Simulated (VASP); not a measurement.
# AlNi (Pm-3m) in VASP: a series of runs

Runs on AlNi. Level: PBE. Tasks: single point.

Program: VASP 6.6.1. These are calculated values, not measurements. Logs are shortened: lines on timing, memory, paths and dates and some standing lists are left out, and cuts for length are marked.

## Step 1: The cell of the first run

Symmetry: Pm-3m, No. 221, cubic system. The conventional cell has a = 2.881 Å, b = 2.881 Å, c = 2.881 Å, α = 90.00°, β = 90.00°, γ = 90.00°. Al (site symmetry m-3m) has 8 Ni at 2.50 Å and 6 Al at 2.88 Å within 3.3 Å. Ni (site symmetry m-3m) has 8 Al at 2.50 Å and 6 Ni at 2.88 Å within 3.3 Å.

## Step 2: Single point, PBE, collinear spin, ferromagnetic start

INCAR reads:

```
PREC = Accurate ; ENCUT = 600
EDIFF = 1E-6 ; ISMEAR = -1
SIGMA = 0.15 ; LREAL = False
LASPH = True ; NELM = 200
ALGO = Normal ; ISIF = 2
LWAVE = False ; LCHARG = False
ISPIN = 2 ; MAGMOM = 0 1.5
LORBIT = 11 ; LMAXMIX = 4
GGA = PE ; NBANDS = 18
GGA_COMPAT = False
```

KPOINTS reads:

```
regular mesh
0
Gamma
  8 8 8
```

POSCAR reads:

```
AlNi
1.0
    2.8810000000      0.0000000000      0.0000000000
    0.0000000000      2.8810000000      0.0000000000
    0.0000000000      0.0000000000      2.8810000000
Al Ni
1 1
Direct
    0.0000000000      0.0000000000      0.0000000000
    0.5000000000      0.5000000000      0.5000000000
```

Potentials or basis: VASP PAW PBE potentials, release 64 (Al, Ni).

On the command line:

```bash
$ cat potpaw_PBE.64/Al/POTCAR potpaw_PBE.64/Ni/POTCAR > POTCAR
$ mpirun -np 1 vasp_std > vasp.out
```

OUTCAR:

```text
PREC = Accurate
   ENCUT = 600
   EDIFF = 1E-6
   ISMEAR = -1
   LREAL = False
   LASPH = True
   NELM = 200
   ISIF = 2
   ISPIN = 2
   LORBIT = 11
   GGA = PE

 ion  position               nearest neighbor table
   1  0.000  0.000  0.000-   2 2.50   2 2.50   2 2.50   2 2.50   2 2.50   2 2.50   2 2.50   2 2.50

   2  0.500  0.500  0.500-   1 2.50   1 2.50   1 2.50   1 2.50   1 2.50   1 2.50   1 2.50   1 2.50

  LATTYP: Found a simple cubic cell.
 ALAT       =     2.8810000000

  Lattice vectors:

 A1 = (   2.8810000000,   0.0000000000,   0.0000000000)
 A2 = (   0.0000000000,   2.8810000000,   0.0000000000)
 A3 = (   0.0000000000,   0.0000000000,   2.8810000000)

Analysis of symmetry for initial positions (statically):
=====================================================================
 Subroutine PRICEL returns:
 Original cell was already a primitive cell.

 Routine SETGRP: Setting up the symmetry group for a
 simple cubic supercell.

 Subroutine GETGRP returns: Found 48 space group operations
 (whereof 48 operations were pure point group operations)
 out of a pool of 48 trial point group operations.

The static configuration has the point symmetry O_h .

Analysis of symmetry for dynamics (positions and initial velocities):
=====================================================================
 Subroutine PRICEL returns:
 Original cell was already a primitive cell.

 Routine SETGRP: Setting up the symmetry group for a
 simple cubic supercell.

 Subroutine GETGRP returns: Found 48 space group operations
 (whereof 48 operations were pure point group operations)
 out of a pool of 48 trial point group operations.

The dynamic configuration has the point symmetry O_h .

Analysis of structural, dynamic, and magnetic symmetry:
=====================================================================
 Subroutine PRICEL returns:
 Original cell was already a primitive cell.

 Routine SETGRP: Setting up the symmetry group for a
 simple cubic supercell.

 Subroutine GETGRP returns: Found 48 space group operations
 (whereof 48 operations were pure point group operations)
 out of a pool of 48 trial point group operations.

The overall configuration has the point symmetry O_h .

 Subroutine INISYM returns: Found 48 space group operations
 (whereof 48 operations are pure point group operations),
 and found     1 'primitive' translations
[... 113 lines left out ...]
   IMIX   =      4    mixing-type and parameters
     AMIX     =   0.40;   BMIX     =  1.00
     AMIX_MAG =   1.60;   BMIX_MAG =  1.00
  volume/ion in A,a.u.               =      11.96        80.69
  Fermi-wavevector in a.u.,A,eV,Ry     =   1.336122  2.524904 24.289410  1.785221
  Thomas-Fermi vector in A             =   2.464773
   LORBIT       =     11    0 simple, 1 ext, 2 COOP (PROOUT), +10 PAW based schemes
   GGA     = PE    functional components
   LHFCALC =     F    Hartree Fock is set to
   AEXX    =    0.0000 exact exchange contribution
   IVDW    =     0    specifies the selected vdW correction
   LEPSILON=     F    determine dielectric tensor
   LRPA    =     F    only Hartree local field effects (RPA)
 spin polarized calculation
  energy-cutoff  :      600.00
  volume of cell :       23.91
 maximum number of plane-waves:       840
 NGX is ok and might be reduce to    24

 number of electron      13.0000015 magnetization       0.0001515

 number of electron      13.0000015 magnetization      -0.0000705

 Free energy of the ion-electron system (eV)
  ---------------------------------------------------
  ext. energy  EPLUGINS =         0.00000000
  ---------------------------------------------------
  free energy    TOTEN  =       -10.56974824 eV

  energy without entropy =      -10.50156153  energy(sigma->0) =      -10.53565488

 E-fermi :  10.0024     XC(G=0): -12.0489

 val. band max:        9.9820734539   @ k =   0.3750   0.2500   0.1250
 cond. band min:      10.0611946187   @ k =   0.5000   0.3750   0.3750
 fundamental gap:      0.0791211648
 Fermi energy:        10.0024193619

 spin component 1

 k-point     1 :       0.0000    0.0000    0.0000
  band No.  band energies     occupation
      1      -1.1114      1.00000
      2       6.7871      1.00000
      3       6.7871      1.00000
      4       8.4689      0.99996
      5       8.4689      0.99996
      6       8.4689      0.99996
[... 493 lines left out ...]
     17      33.9908      0.00000
     18      36.7600      0.00000

 [... further k-points ...]

 spin component 2

 k-point     1 :       0.0000    0.0000    0.0000
  band No.  band energies     occupation
      1      -1.1114      1.00000
      2       6.7870      1.00000
      3       6.7870      1.00000
      4       8.4689      0.99996
      5       8.4689      0.99996
      6       8.4689      0.99996
[... 493 lines left out ...]
     17      33.9909      0.00000
     18      36.7600      0.00000

 [... further k-points ...]

------------------------ aborting loop because EDIFF is reached ----------------------------------------

  FORCE on cell =-STRESS in cart. coord.  units (eV):
  Direction    XX          YY          ZZ          XY          YZ          ZX
  --------------------------------------------------------------------------------------
  -------------------------------------------------------------------------------------
  Total        0.3382318      0.3382318      0.3382318      0.0000000      0.0000000     -0.0000000
  in kB       22.6618436     22.6618436     22.6618436      0.0000000      0.0000000     -0.0000000
  external PRESSURE =      22.6618436 kB  Pullay stress =       0.0000000 kB

 VOLUME and BASIS-vectors are now :
 -----------------------------------------------------------------------------
  energy-cutoff  :      600.00
  volume of cell :       23.91
      direct lattice vectors                 reciprocal lattice vectors
     2.881000000  0.000000000  0.000000000     0.347101701  0.000000000  0.000000000
     0.000000000  2.881000000  0.000000000     0.000000000  0.347101701  0.000000000
     0.000000000  0.000000000  2.881000000     0.000000000  0.000000000  0.347101701

 POSITION                                       TOTAL-FORCE (eV/Angst)
 -----------------------------------------------------------------------------------
      0.00000      0.00000      0.00000         0.000000      0.000000      0.000000
      1.44050      1.44050      1.44050         0.000000      0.000000      0.000000
 -----------------------------------------------------------------------------------
    total drift:                                0.000000      0.000000     -0.000000

  FREE ENERGIE OF THE ION-ELECTRON SYSTEM (eV)
  ---------------------------------------------------
  free  energy   TOTEN  =       -10.5697482441 eV

  energy  without entropy=      -10.5015615259  energy(sigma->0) =      -10.53565488

 total charge

# of ion       s       p       d       tot
------------------------------------------
    1        0.384   0.415   0.000   0.799
    2        0.475   0.517   8.471   9.463
--------------------------------------------------
tot          0.859   0.932   8.471  10.262

 magnetization (x)

# of ion       s       p       d       tot
------------------------------------------
    1        0.000   0.000   0.000   0.000
    2        0.000   0.000  -0.000  -0.000
--------------------------------------------------
tot          0.000   0.000  -0.000  -0.000
```

OSZICAR:

```text
N       E                     dE             d eps       ncg     rms          rms(c)
DAV:   1     0.498742454679E+02    0.49874E+02   -0.55350E+03  2600   0.854E+02
DAV:   2    -0.886562963218E+01   -0.58740E+02   -0.52058E+02  2720   0.178E+02
DAV:   3    -0.118371847191E+02   -0.29716E+01   -0.29052E+01  3144   0.392E+01
DAV:   4    -0.118770927802E+02   -0.39908E-01   -0.39868E-01  2912   0.400E+00
DAV:   5    -0.118778927029E+02   -0.79992E-03   -0.79987E-03  2970   0.622E-01    0.132E+01
DAV:   6    -0.143229914328E+02   -0.24451E+01   -0.42714E+01  2926   0.780E+01    0.174E+01
DAV:   7    -0.105936699752E+02    0.37293E+01   -0.13016E+01  2940   0.459E+01    0.160E+00
DAV:   8    -0.105818873293E+02    0.11783E-01   -0.33970E-01  3244   0.552E+00    0.111E+00
DAV:   9    -0.105690573903E+02    0.12830E-01   -0.49848E-02  3032   0.202E+00    0.641E-01
DAV:  10    -0.105695426522E+02   -0.48526E-03   -0.11462E-03  3316   0.336E-01    0.254E-01
DAV:  11    -0.105696591333E+02   -0.11648E-03   -0.30924E-03  3226   0.487E-01    0.963E-02
DAV:  12    -0.105697484963E+02   -0.89363E-04   -0.24663E-04  3250   0.149E-01    0.353E-02
DAV:  13    -0.105697496289E+02   -0.11326E-05   -0.15670E-05  3400   0.322E-02    0.219E-02
DAV:  14    -0.105697483417E+02    0.12872E-05   -0.16604E-06  2216   0.122E-02    0.384E-03
DAV:  15    -0.105697482441E+02    0.97653E-07   -0.11441E-07  1348   0.302E-03
   1 F= -.10569748E+02 E0= -.10535655E+02  d E =-.681867E-01  mag=     0.0000
```

Run time: 19 s. Hardware: 1 thread of Intel Xeon (Emerald Rapids), shared host; peak memory 0.16 GiB.

Results:

```yaml
Free_energy: -10.5697 eV
Pressure: 2.3 GPa
Net_moment: 0.00 μB per cell
Valence_electrons_inside_the_program's_atomic_spheres: Al 0.80; Ni 9.46
```

Levels at points of the mesh, in eV from the Fermi level:
Spin up:
```
           k point  band 4  band 5  band 6  band 7  band 8  band 9  band 10  band 11
(0.00, 0.00, 0.00)   -1.53   -1.53   -1.53    5.52    5.52    5.52     8.15     8.15
(0.50, 0.00, 0.00)   -2.23   -2.23   -1.45   -0.64    8.31   10.04    10.04    10.91
(0.50, 0.50, 0.00)   -2.86   -2.06   -2.06   -1.01    1.50    2.48    12.30    15.16
(0.50, 0.50, 0.50)   -0.98   -0.98    2.03    2.03    2.03    3.72     4.46     4.46
```
Spin down:
```tsv
k point	band 3	band 4	band 5	band 6	band 7	band 8	band 9	band 10	band 11	band 12
(0.00, 0.00, 0.00)	-3.22	-1.53	-1.53	-1.53	5.52	5.52	5.52	8.15	8.15	13.76
(0.50, 0.00, 0.00)	-2.74	-2.23	-2.23	-1.45	-0.64	8.31	10.04	10.04	10.91	10.91
(0.50, 0.50, 0.00)	-2.86	-2.86	-2.06	-2.06	-1.01	1.50	2.48	12.30	15.16	15.16
(0.50, 0.50, 0.50)	-4.08	-0.98	-0.98	2.03	2.03	2.03	3.72	4.46	4.46	4.46
```

Caveat: the moments typed at the start vanished in this run.

## Step 3: Single point, PBE, collinear spin, ferromagnetic start

INCAR reads:

```
ALGO = Normal
EDIFF = 1E-6
ENCUT = 600
GGA = PE
GGA_COMPAT = False
ISIF = 2
ISMEAR = -1
ISPIN = 2
LASPH = True
LCHARG = True
LELF = True
LMAXMIX = 4
LORBIT = 11
LREAL = False
LVHAR = True
LWAVE = False
MAGMOM = 0 1.5
NBANDS = 18
NELM = 200
PREC = Accurate
SIGMA = 0.15
```

KPOINTS reads:

```
k-points
0
Gamma
  4 4 4
```

POSCAR is that of step 2.

Potentials or basis: VASP PAW PBE potentials, release 64 (Al, Ni).

On the command line:

```bash
$ cat potpaw_PBE.64/Al/POTCAR potpaw_PBE.64/Ni/POTCAR > POTCAR
$ mpirun -np 1 vasp_std > vasp.out
```

OUTCAR:

```text
EDIFF = 1E-6
   ENCUT = 600
   GGA = PE
   ISIF = 2
   ISMEAR = -1
   ISPIN = 2
   LASPH = True
   LORBIT = 11
   LREAL = False
   NELM = 200
   PREC = Accurate

 ion  position               nearest neighbor table
   1  0.000  0.000  0.000-   2 2.50   2 2.50   2 2.50   2 2.50   2 2.50   2 2.50   2 2.50   2 2.50

   2  0.500  0.500  0.500-   1 2.50   1 2.50   1 2.50   1 2.50   1 2.50   1 2.50   1 2.50   1 2.50

  LATTYP: Found a simple cubic cell.
 ALAT       =     2.8810000000

  Lattice vectors:

 A1 = (   2.8810000000,   0.0000000000,   0.0000000000)
 A2 = (   0.0000000000,   2.8810000000,   0.0000000000)
 A3 = (   0.0000000000,   0.0000000000,   2.8810000000)
[... 618 lines left out ...]
 VOLUME and BASIS-vectors are now :
 -----------------------------------------------------------------------------
  energy-cutoff  :      600.00
  volume of cell :       23.91
      direct lattice vectors                 reciprocal lattice vectors
     2.881000000  0.000000000  0.000000000     0.347101701  0.000000000  0.000000000
     0.000000000  2.881000000  0.000000000     0.000000000  0.347101701  0.000000000
     0.000000000  0.000000000  2.881000000     0.000000000  0.000000000  0.347101701

 POSITION                                       TOTAL-FORCE (eV/Angst)
 -----------------------------------------------------------------------------------
      0.00000      0.00000      0.00000         0.000000      0.000000      0.000000
      1.44050      1.44050      1.44050         0.000000      0.000000      0.000000
 -----------------------------------------------------------------------------------
    total drift:                                0.000000      0.000000     -0.000000

  FREE ENERGIE OF THE ION-ELECTRON SYSTEM (eV)
  ---------------------------------------------------
  free  energy   TOTEN  =       -10.6083869945 eV

  energy  without entropy=      -10.5617568239  energy(sigma->0) =      -10.58507191

 total charge

# of ion       s       p       d       tot
------------------------------------------
    1        0.382   0.410   0.000   0.792
    2        0.465   0.523   8.482   9.470
--------------------------------------------------
tot          0.847   0.933   8.482  10.262

 magnetization (x)

# of ion       s       p       d       tot
------------------------------------------
    1        0.000   0.000   0.000   0.000
    2        0.000   0.000   0.000   0.000
--------------------------------------------------
tot          0.000   0.000   0.000   0.000
```

stdout:

```text
POSCAR found type information on POSCAR AlNi
 POSCAR found :  2 types and       2 ions
 scaLAPACK will be used
 LDA part: xc-table for (Slater+PW92), standard interpolation
 POSCAR, INCAR and KPOINTS ok, starting setup
 FFT: planning ... GRIDC
 FFT: planning ... GRID_SOFT
 FFT: planning ... GRID
 WAVECAR not read
 entering main loop
```

It took 18 s on 1 thread of Intel Xeon 8481C, shared host; peak memory 0.15 GiB.

Results:

- Free energy: -10.6084 eV
- Pressure: 1.0 GPa
- Net moment: 0.00 μB per cell
- Valence electrons inside the program's atomic spheres: Al 0.79; Ni 9.47

Caveat: the k points lie up to 0.55 Å⁻¹ apart; the moments typed at the start vanished in this run.

(Part 1 of 2 ends here.)
